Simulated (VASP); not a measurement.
## TiSi31 (a cell with a defect): single point with PBEsol

TiSi31 (a cell with a defect):

```
Si Ti
1.0
    10.86558    0.00000    0.00000
     0.00000   10.86558    0.00000
     0.00000    0.00000   10.86558
Si Ti
62 2
Direct
  0.99986 0.00044 0.00105
  0.99635 0.99921 0.50186
  0.99639 0.50126 0.99983
  0.03131 0.53144 0.53202
  0.50160 0.99622 0.99681
  0.50180 0.99974 0.49920
  0.50176 0.49859 0.00026
  0.12411 0.12813 0.12872
  0.12394 0.12462 0.62636
  0.12399 0.62575 0.12529
  0.62587 0.12388 0.12449
  0.62937 0.12517 0.62369
  0.62933 0.62309 0.12572
  0.59445 0.59292 0.59354
  0.25267 0.24752 0.00564
  0.25405 0.25242 0.50695
  0.24780 0.74794 0.99657
  0.24376 0.75806 0.47882
  0.75357 0.25008 0.00360
  0.76262 0.25252 0.50681
  0.74583 0.74914 0.99652
  0.73835 0.73673 0.49945
  0.37791 0.37643 0.12896
  0.38198 0.36629 0.64671
  0.37305 0.87683 0.11993
  0.37168 0.87196 0.61859
  0.87989 0.37520 0.12905
  0.88738 0.38764 0.62611
  0.87215 0.87428 0.12194
  0.86312 0.87184 0.61875
  0.25265 0.00504 0.24811
  0.24784 0.99597 0.74853
  0.25413 0.50633 0.25306
  0.24374 0.47822 0.75858
  0.75358 0.00300 0.25067
  0.74584 0.99592 0.74974
  0.76258 0.50623 0.25306
  0.73840 0.49887 0.73736
  0.37789 0.12838 0.37703
  0.37306 0.11934 0.87743
  0.38201 0.64615 0.36695
  0.37161 0.61801 0.87249
  0.87989 0.12845 0.37578
  0.87216 0.12134 0.87489
  0.88733 0.62549 0.38820
  0.86315 0.61814 0.87249
  0.00873 0.25904 0.25964
  0.99699 0.24845 0.75115
  0.99697 0.75055 0.24905
  0.97996 0.74818 0.74876
  0.50795 0.25315 0.25376
  0.50784 0.23837 0.75933
  0.50783 0.75875 0.23897
  0.49507 0.73425 0.73485
  0.13064 0.39012 0.39070
  0.11793 0.36562 0.88659
  0.11789 0.88599 0.36622
  0.11778 0.87120 0.87177
  0.64577 0.37615 0.37677
  0.62876 0.37382 0.87649
  0.62874 0.87593 0.37442
  0.61701 0.86531 0.86591
  0.44833 0.45024 0.45081
  0.17741 0.67413 0.67473
```

```yaml
Program: VASP 6.6.1
Task: single point
Functional: PBEsol
Potentials_or_basis: VASP PAW PBE potentials, release 64 (Si, Ti_sv)
Cutoff: 520 eV
k_mesh: 1 × 1 × 1, shifted
Occupations: fermi-dirac, width 0.05 eV
Spin: no spin polarisation
```

```
Pressure               : -0.3 GPa
Largest force          : 0.111 eV/Å
Band gap on the k mesh : 0.72 eV
```

Forces on the atoms (eV/Å):
```
Si  -0.016  0.062  0.060
Si   0.013  0.022 -0.022
Si   0.014 -0.023  0.025
Si  -0.070 -0.061 -0.060
Si  -0.050  0.013  0.015
Si   0.055  0.053  0.001
Si   0.059  0.002  0.054
Si   0.051 -0.015 -0.017
Si  -0.059 -0.053  0.000
Si  -0.063  0.000 -0.053
Si   0.017 -0.061 -0.062
Si  -0.016 -0.024  0.023
Si  -0.018  0.025 -0.025
Si   0.066  0.059  0.060
Si  -0.015  0.020 -0.022
Si   0.076  0.018 -0.062
Si   0.031  0.033 -0.021
Si   0.003  0.076 -0.056
Si   0.017  0.028  0.007
Si   0.035  0.005 -0.085
Si   0.023 -0.004 -0.020
Si  -0.024  0.018  0.042
Si  -0.031 -0.035  0.018
Si  -0.002 -0.077  0.059
Si   0.018 -0.019  0.021
Si  -0.074 -0.017  0.062
Si  -0.022  0.005  0.015
Si   0.027 -0.016 -0.040
Si  -0.014 -0.029 -0.005
Si  -0.036 -0.005  0.083
Si  -0.017 -0.022  0.021
Si   0.029 -0.019  0.033
Si   0.074 -0.060  0.017
Si   0.003 -0.059  0.076
Si   0.018  0.007  0.029
Si   0.023 -0.019 -0.006
Si   0.034 -0.087  0.010
Si  -0.025  0.042  0.015
Si  -0.032  0.017 -0.036
Si   0.020  0.021 -0.020
Si  -0.001  0.063 -0.078
Si  -0.073  0.061 -0.013
Si  -0.023  0.016  0.007
Si  -0.016 -0.004 -0.028
Si   0.026 -0.041 -0.014
Si  -0.035  0.087 -0.009
Si  -0.054 -0.001  0.000
Si   0.003  0.015  0.079
Si   0.006  0.077  0.015
Si  -0.032  0.002  0.008
Si  -0.086  0.040  0.040
Si  -0.071  0.039  0.029
Si  -0.067  0.026  0.039
Si   0.019 -0.023 -0.026
Si  -0.018  0.018  0.023
Si   0.065 -0.028 -0.038
Si   0.066 -0.037 -0.028
Si   0.083 -0.040 -0.034
Si   0.036 -0.004 -0.009
Si  -0.008 -0.077 -0.017
Si  -0.005 -0.018 -0.078
Si   0.050 -0.002 -0.002
Ti  -0.052  0.017  0.017
Ti   0.067 -0.006 -0.016
```

Stress tensor (GPa, compression positive):
```
-0.47 -1.27 -1.26
-1.27 -0.23 -1.51
-1.26 -1.51 -0.23
```

Levels at points of the mesh, in eV from the valence-band top:
| k point | band 133 | band 134 | band 135 | band 136 | band 137 | band 138 | band 139 | band 140 |
| --- | --- | --- | --- | --- | --- | --- | --- | --- |
| (0.25, 0.25, 0.25) | -0.48 | -0.34 | -0.12 | -0.12 | 0.83 | 0.88 | 0.89 | 0.99 |

Run time: 54 min on 1 thread of Intel Xeon 8481C (shared host), peak memory 1.3 GiB.

Caveat: the PAW data sets were made with another functional, which shifts forces and pressure a little.
